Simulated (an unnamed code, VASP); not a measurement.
**Two plane-wave programs on C**

```
C
1.0
     5.02555    0.00000    0.00000
     0.00000    3.94539    0.00000
     0.00000    0.00000    4.73895
C
12
Direct
  0.36899 0.00000 0.00000
  0.13101 0.00000 0.50000
  0.63101 0.00000 0.00000
  0.86899 0.00000 0.50000
  0.66685 0.64000 0.11699
  0.83315 0.36000 0.61699
  0.83315 0.64000 0.38301
  0.66685 0.36000 0.88301
  0.33315 0.36000 0.88301
  0.16685 0.64000 0.38301
  0.16685 0.36000 0.61699
  0.33315 0.64000 0.11699
```

Alike in both runs: functional PBE; k mesh 6 × 8 × 6; occupations gaussian, width 0.02 eV; no spin polarisation.

The unnamed code relaxed the structure, and its values are those at the end. VASP's run is a single point on that final structure, the one shown.

```csv
,VASP,unnamed code
version,VASP 6.6.1,unnamed code
potentials or method,"VASP PAW PBE potentials, release 64 (C)","scalar-relativistic, plane waves, PAW"
plane-wave cutoff (eV),520,420
valence electrons in the cell,48,48
```

VASP gave:

- gap on the k mesh at the Fermi level (eV): 1.65
- least direct gap on the mesh (eV): 2.52
- pressure (GPa): 0.5
- rms of the force components (eV/Å): 0.030

What did the unnamed code give for the same quantities?

gap on the k mesh at the Fermi level (eV): 1.65; least direct gap on the mesh (eV): 2.51; pressure (GPa): 0.0; rms of the force components (eV/Å): 0.001.

The functional is the same, so the differences come from potentials, cutoffs and numerics.

Cost of the runs:

- unnamed code: 28 s of wall time on 1 thread of an AMD EPYC 9R45 (Zen 5), started by `dft run input.yaml --threads 1 --pin off --max-ram 2560MiB --backend cpu --events-out ev --progress --plain --runs-dir out`.

Each time is that of a single run on a shared host, so it is rough. The unnamed code's time covers its whole relaxation, of 6 steps. The unnamed code was a development build.
